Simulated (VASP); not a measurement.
# BaTiO3 (Pm-3m) in VASP: phonons with PBE+D3(BJ)

Aim: the phonons of BaTiO3 with PBE+D3(BJ).

Everything below comes from runs of VASP 6.6.1. Logs are shortened: lines on timing, memory, paths and dates and some standing lists are left out, and cuts for length are marked.

## Step 1: The cell of the first run

Symmetry: Pm-3m, No. 221, cubic system. The conventional cell has a = 3.993 Å, b = 3.993 Å, c = 3.993 Å, α = 90.00°, β = 90.00°, γ = 90.00°. Ba (site symmetry m-3m) has 12 O at 2.82 Å and 8 Ti at 3.46 Å within 3.7 Å. Within 2.6 Å of Ti (site symmetry m-3m) lie 6 O at 2.00 Å. O (site symmetry 4/mmm) has 2 Ti at 2.00 Å within 2.6 Å.

## Step 2: Phonons, PBE+D3(BJ)

The input, INCAR:

```
ALGO = Normal
EDIFF = 1E-8
ENCUT = 520
GGA = PE
IBRION = 6
ISIF = 2
ISMEAR = 0
IVDW = 12
LASPH = T
LCHARG = F
LREAL = F
LWAVE = F
NELM = 80
NFREE = 2
NSW = 1
POTIM = 0.015
PREC = Accurate
SIGMA = 0.01
```

The input, KPOINTS:

```
k-points
0
Gamma
  8 8 8
```

The input, POSCAR:

```
BaTiO3
1.0
    3.9926000000      0.0000000000      0.0000000000
    0.0000000000      3.9926000000      0.0000000000
    0.0000000000      0.0000000000      3.9926000000
Ba Ti O
1 1 3
Direct
    0.0000000000      0.0000000000      0.0000000000
    0.5000000000      0.5000000000      0.5000000000
    0.5000000000      0.5000000000      0.0000000000
    0.5000000000      0.0000000000      0.5000000000
    0.0000000000      0.5000000000      0.5000000000
```

Potentials or basis: VASP PAW PBE potentials, release 64 (Ba_sv, Ti_sv, O).

Launch:

```console
$ cat potpaw_PBE.64/Ba_sv/POTCAR potpaw_PBE.64/Ti_sv/POTCAR potpaw_PBE.64/O/POTCAR > POTCAR
$ mpirun -np 1 vasp_std > vasp.out
```

OUTCAR:

```text
EDIFF = 1E-8
   ENCUT = 520
   GGA = PE
   IBRION = 6
   ISIF = 2
   ISMEAR = 0
   IVDW = 12
   LASPH = T
   LREAL = F
   NELM = 80
   NFREE = 2
   NSW = 1
   POTIM = 0.015
   PREC = Accurate
 IVDW          = 12

 ion  position               nearest neighbor table
   1  0.000  0.000  0.000-   3 2.82   4 2.82   5 2.82   4 2.82   5 2.82   3 2.82   5 2.82   5 2.82
                             3 2.82   4 2.82   4 2.82   3 2.82   2 3.46   2 3.46   2 3.46   2 3.46
   2  0.500  0.500  0.500-   3 2.00   4 2.00   5 2.00   3 2.00   4 2.00   5 2.00   1 3.46   1 3.46
                             1 3.46   1 3.46   1 3.46   1 3.46   1 3.46   1 3.46
   3  0.500  0.500  0.000-   2 2.00   2 2.00   1 2.82   1 2.82   1 2.82   1 2.82
   4  0.500  0.000  0.500-   2 2.00   2 2.00   1 2.82   1 2.82   1 2.82   1 2.82
   5  0.000  0.500  0.500-   2 2.00   2 2.00   1 2.82   1 2.82   1 2.82   1 2.82

  LATTYP: Found a simple cubic cell.
 ALAT       =     3.9926000000

  Lattice vectors:

 A1 = (   3.9926000000,   0.0000000000,   0.0000000000)
 A2 = (   0.0000000000,   3.9926000000,   0.0000000000)
 A3 = (   0.0000000000,   0.0000000000,   3.9926000000)

Analysis of symmetry for initial positions (statically):
=====================================================================
 Subroutine PRICEL returns:
 Original cell was already a primitive cell.

 Routine SETGRP: Setting up the symmetry group for a
 simple cubic supercell.

 Subroutine GETGRP returns: Found 48 space group operations
 (whereof 48 operations were pure point group operations)
 out of a pool of 48 trial point group operations.

The static configuration has the point symmetry O_h .

Analysis of symmetry for dynamics (positions and initial velocities):
=====================================================================
 Subroutine PRICEL returns:
 Original cell was already a primitive cell.

 Routine SETGRP: Setting up the symmetry group for a
 simple cubic supercell.

 Subroutine GETGRP returns: Found 48 space group operations
 (whereof 48 operations were pure point group operations)
 out of a pool of 48 trial point group operations.

The dynamic configuration has the point symmetry O_h .

 Subroutine INISYM returns: Found 48 space group operations
 (whereof 48 operations are pure point group operations),
 and found     1 'primitive' translations

----------------------------------------------------------------------------------------

                                     Primitive cell

  volume of cell :      63.6455

  direct lattice vectors                    reciprocal lattice vectors
     3.992600000  0.000000000  0.000000000     0.250463357  0.000000000  0.000000000
     0.000000000  3.992600000  0.000000000     0.000000000  0.250463357  0.000000000
     0.000000000  0.000000000  3.992600000     0.000000000  0.000000000  0.250463357

  length of vectors
     3.992600000  3.992600000  3.992600000     0.250463357  0.250463357  0.250463357

  position of ions in fractional coordinates (direct lattice)
     0.000000000  0.000000000  0.000000000
     0.500000000  0.500000000  0.500000000
     0.500000000  0.500000000  0.000000000
     0.500000000  0.000000000  0.500000000
     0.000000000  0.500000000  0.500000000

  ion indices of the primitive-cell ions
   primitive index   ion index
                 1           1
                 2           2
                 3           3
                 4           4
                 5           5

----------------------------------------------------------------------------------------

 KPOINTS: k-points

Automatic generation of k-mesh.
 Grid dimensions read from file:
 generate k-points for:    8    8    8

 Generating k-lattice:

  Cartesian coordinates                     Fractional coordinates (reciprocal lattice)
     0.031307920  0.000000000  0.000000000     0.125000000  0.000000000  0.000000000
     0.000000000  0.031307920  0.000000000     0.000000000  0.125000000  0.000000000
     0.000000000  0.000000000  0.031307920     0.000000000  0.000000000  0.125000000

  Length of vectors
     0.031307920  0.031307920  0.031307920

  Shift w.r.t. Gamma in fractional coordinates (k-lattice)
     0.000000000  0.000000000  0.000000000

 Subroutine IBZKPT returns following result:
 ===========================================

 Found     35 irreducible k-points:

 Following reciprocal coordinates:
            Coordinates               Weight
  0.000000  0.000000  0.000000      1.000000
  0.125000  0.000000  0.000000      6.000000
  0.250000  0.000000  0.000000      6.000000
  0.375000  0.000000  0.000000      6.000000
  0.500000  0.000000  0.000000      3.000000
  0.125000  0.125000  0.000000     12.000000
[... 16 lines left out ...]
  0.375000  0.375000  0.125000     24.000000
  0.500000  0.375000  0.125000     24.000000
 [... further k-points ...]
   k-points           NKPTS =     35   k-points in BZ     NKDIM =     35   number of bands    NBANDS=     24
   number of dos      NEDOS =    301   number of ions     NIONS =      5
   total plane-waves  NPLWV =  27000
   dimension x,y,z NGX =    30 NGY =   30 NGZ =   30
   dimension x,y,z NGXF=    60 NGYF=   60 NGZF=   60
   ions per type =               1   1   3
   NGX,Y,Z   is equivalent  to a cutoff of  12.49, 12.49, 12.49 a.u.
   NGXF,Y,Z  is equivalent  to a cutoff of  24.98, 24.98, 24.98 a.u.
 SYSTEM =  unknown system
   PREC   = accura    normal or accurate (medium, high low for compatibility)
   ISTART =      0    job   : 0-new  1-cont  2-samecut
   ICHARG =      2    charge: 1-file 2-atom 10-const
   ISPIN  =      1    spin polarized calculation?
   LNONCOLLINEAR =      F non collinear calculations
   LSORBIT =      F    spin-orbit coupling
   LASPH  =      T    aspherical Exc in radial PAW
   ENCUT  =  520.0 eV  38.22 Ry    6.18 a.u.   7.42  7.42  7.42*2*pi/ulx,y,z
   NELM   =     80;   NELMIN=  2; NELMDL= -5     # of ELM steps
   EDIFF  = 0.1E-07   stopping-criterion for ELM
   LREAL  =      F    real-space projection
   EDIFFG = 0.1E-06   stopping-criterion for IOM
   NSW    =     97    number of steps for IOM
   IBRION =      6    ionic relax: 0-MD 1-quasi-New 2-CG
   NFREE  =      2    steps in history (QN), initial steepest desc. (CG)
   ISIF   =      2    stress and relaxation
   ISYM   =      2    0-nonsym 1-usesym 2-fastsym
   POTIM  = 0.0150    time-step for ionic-motion
   TEBEG  =    0.0;   TEEND  =   0.0 temperature during run
   PSTRESS=    0.0 pullay stress
   NELECT =      40.0000    total number of electrons
   NUPDOWN=      -1.0000    fix difference up-down
   EMIN   =  10.00;   EMAX   =-10.00  energy-range for DOS
   EFERMI =   0.00;   METHOD = LEGACY
   ISMEAR =     0;   SIGMA  =   0.01  broadening in eV -4-tet -1-fermi 0-gaus
   EFERMI_NEDOS =   21; number of points for ismear=-14 and -15
   IALGO  =     38    algorithm
   IMIX   =      4    mixing-type and parameters
     AMIX     =   0.40;   BMIX     =  1.00
     AMIX_MAG =   1.60;   BMIX_MAG =  1.00
  volume/ion in A,a.u.               =      12.73        85.90
  Fermi-wavevector in a.u.,A,eV,Ry     =   1.402294  2.649951 26.754877  1.966428
  Thomas-Fermi vector in A             =   2.525070
   LORBIT       =      0    0 simple, 1 ext, 2 COOP (PROOUT), +10 PAW based schemes
   GGA     = PE    functional components
   LHFCALC =     F    Hartree Fock is set to
   AEXX    =    0.0000 exact exchange contribution
   IVDW    =    12    specifies the selected vdW correction
   LEPSILON=     F    determine dielectric tensor
   LRPA    =     F    only Hartree local field effects (RPA)
 finite differences with symmetry
 non-spin polarized calculation
 Gauss-broadening in eV      SIGMA  =   0.01
  energy-cutoff  :      520.00
  volume of cell :       63.65
 maximum number of plane-waves:      1747
 NGX is ok and might be reduce to    30
   NGX = 15   NGY = 15   NGZ = 15

--------------------------------------- Ionic step        1  -------------------------------------------

 number of electron      39.9999976 magnetization

 Free energy of the ion-electron system (eV)
  ---------------------------------------------------
  ext. energy  EPLUGINS =         0.00000000
  ---------------------------------------------------
  free energy    TOTEN  =       -39.95272937 eV

  energy without entropy =      -39.95272937  energy(sigma->0) =      -39.95272937

------------------------ aborting loop because EDIFF is reached ----------------------------------------

 Edisp (eV)   -1.33469

 E8    (eV) :    -0.6068
[... 335 lines left out ...]
--------------------------------------- Ionic step        9  -------------------------------------------

 number of electron      39.9999978 magnetization

 Free energy of the ion-electron system (eV)
  ---------------------------------------------------
  ext. energy  EPLUGINS =         0.00000000
  ---------------------------------------------------
  free energy    TOTEN  =       -39.95208473 eV

  energy without entropy =      -39.95208473  energy(sigma->0) =      -39.95208473

 E-fermi :   3.9775     XC(G=0): -11.2994

 val. band max:        3.8922892911   @ k =   0.5000   0.5000   0.5000
 cond. band min:       5.6525253202   @ k =   0.0000   0.0000   0.0000
 fundamental gap:      1.7602360291
 Fermi energy:         3.9775198502

 k-point     1 :       0.0000    0.0000    0.0000
  band No.  band energies     occupation
      1     -52.7134      2.00000
      2     -28.9291      2.00000
      3     -28.9284      2.00000
      4     -28.9284      2.00000
      5     -20.9052      2.00000
      6     -13.0186      2.00000
[... 637 lines left out ...]
     23       7.7670      0.00000
     24       9.1599      0.00000

 [... further k-points ...]

------------------------ aborting loop because EDIFF is reached ----------------------------------------

 Edisp (eV)   -1.33469

 E8    (eV) :    -0.6068
[... 28 lines left out ...]
  FREE ENERGIE OF THE ION-ELECTRON SYSTEM (eV)
  ---------------------------------------------------
  free  energy   TOTEN  =       -41.2867775812 eV

  energy  without entropy=      -41.2867775812  energy(sigma->0) =      -41.28677758

 INTERNAL STRAIN TENSORS FROM DISPLACED ATOMS
 ============================================

 INTERNAL STRAIN TENSOR FOR ION    1 for displacements in x,y,z  (eV/Angst):
          X           Y           Z          XY          YZ          ZX
  --------------------------------------------------------------------------------
  x     0.00000     0.00000     0.00000     0.00000     0.00000     0.00000
  y     0.00000     0.00000     0.00000     0.00000     0.00000     0.00000
  z     0.00000     0.00000     0.00000     0.00000     0.00000     0.00000

 INTERNAL STRAIN TENSOR FOR ION    5 for displacements in x,y,z  (eV/Angst):
          X           Y           Z          XY          YZ          ZX
  --------------------------------------------------------------------------------
  x     0.00000     0.00000     0.00000     0.00000     0.00000     0.00000
  y     0.00000     0.00000     0.00000     0.00000     0.00000     0.00000
  z     0.00000     0.00000     0.00000     0.00000     0.00000     0.00000

 Eigenvectors and eigenvalues of the dynamical matrix
 ----------------------------------------------------

   1 f  =   14.061311 THz    88.349821 2PiTHz  469.034840 cm-1    58.152882 meV
             X         Y         Z           dx          dy          dz
      0.000000  0.000000  0.000000    -0.002672    0.002777    0.000000
      1.996300  1.996300  1.996300     0.117376   -0.121973   -0.000000
      1.996300  1.996300  0.000000    -0.340352    0.353679   -0.000000
      1.996300  0.000000  1.996300    -0.340352   -0.504116   -0.000000
      0.000000  1.996300  1.996300     0.485120    0.353679   -0.000000
[... 81 lines left out ...]
  12 f  =    0.011372 THz     0.071454 2PiTHz    0.379335 cm-1     0.047032 meV
             X         Y         Z           dx          dy          dz
      0.000000  0.000000  0.000000    -0.072374    0.763308   -0.019600
      1.996300  1.996300  1.996300    -0.042924    0.452705   -0.011625
      1.996300  1.996300  0.000000    -0.024670    0.260183   -0.006670
      1.996300  0.000000  1.996300    -0.024670    0.259751   -0.006681
      0.000000  1.996300  1.996300    -0.024629    0.260183   -0.006681

  13 f/i=    5.835098 THz    36.663002 2PiTHz  194.637916 cm-1    24.132015 meV
             X         Y         Z           dx          dy          dz
      0.000000  0.000000  0.000000     0.000092   -0.000207    0.003138
      1.996300  1.996300  1.996300     0.019888   -0.044963    0.681043
      1.996300  1.996300  0.000000    -0.008842    0.019990   -0.589609
      1.996300  0.000000  1.996300    -0.008842    0.038926   -0.302777
      0.000000  1.996300  1.996300    -0.017218    0.019990   -0.302777

  14 f/i=    5.835098 THz    36.663002 2PiTHz  194.637916 cm-1    24.132015 meV
             X         Y         Z           dx          dy          dz
      0.000000  0.000000  0.000000     0.001130   -0.002927   -0.000226
      1.996300  1.996300  1.996300     0.245372   -0.635309   -0.049109
      1.996300  1.996300  0.000000    -0.109087    0.282444    0.042516
      1.996300  0.000000  1.996300    -0.109087    0.550015    0.021833
      0.000000  1.996300  1.996300    -0.212429    0.282444    0.021833

  15 f/i=    5.835098 THz    36.663002 2PiTHz  194.637916 cm-1    24.132015 meV
             X         Y         Z           dx          dy          dz
      0.000000  0.000000  0.000000    -0.002934   -0.001134    0.000011
      1.996300  1.996300  1.996300    -0.636894   -0.246166    0.002346
      1.996300  1.996300  0.000000     0.283149    0.109440   -0.002031
      1.996300  0.000000  1.996300     0.283149    0.213116   -0.001043
      0.000000  1.996300  1.996300     0.551387    0.109440   -0.001043

 ELASTIC MODULI CONTR FROM IONIC RELAXATION (kBar)
 Direction    XX          YY          ZZ          XY          YZ          ZX
 --------------------------------------------------------------------------------
 XX           0.0000      0.0000      0.0000      0.0000      0.0000      0.0000
 YY           0.0000      0.0000      0.0000      0.0000      0.0000      0.0000
 ZZ           0.0000      0.0000      0.0000      0.0000      0.0000      0.0000
 XY           0.0000      0.0000      0.0000      0.0000      0.0000      0.0000
 YZ           0.0000      0.0000      0.0000      0.0000      0.0000      0.0000
 ZX           0.0000      0.0000      0.0000      0.0000      0.0000      0.0000
 --------------------------------------------------------------------------------
```

Run time: 11 min. Hardware: 1 thread of Intel Xeon Platinum 8488C (Sapphire Rapids), shared host; peak memory 0.42 GiB.

Results:

```yaml
Highest_phonon_frequency_at_Γ_LO-TO_splitting_left_out: 469 cm⁻¹
Most_unstable_mode: 195i cm⁻¹
Dispersion_energy_per_atom: -0.267 eV
```

Phonon frequencies in cm⁻¹ (negative: imaginary):
```
              q point                                               frequencies
(0.000, 0.000, 0.000)  -195 -195 -195 0 0 0 181 181 181 291 291 291 469 469 469
```

Caveat: the cell stands under pressure or tension, which shifts response properties; some modes are imaginary; spin-orbit coupling is left out, which moves the levels of the heavy elements.
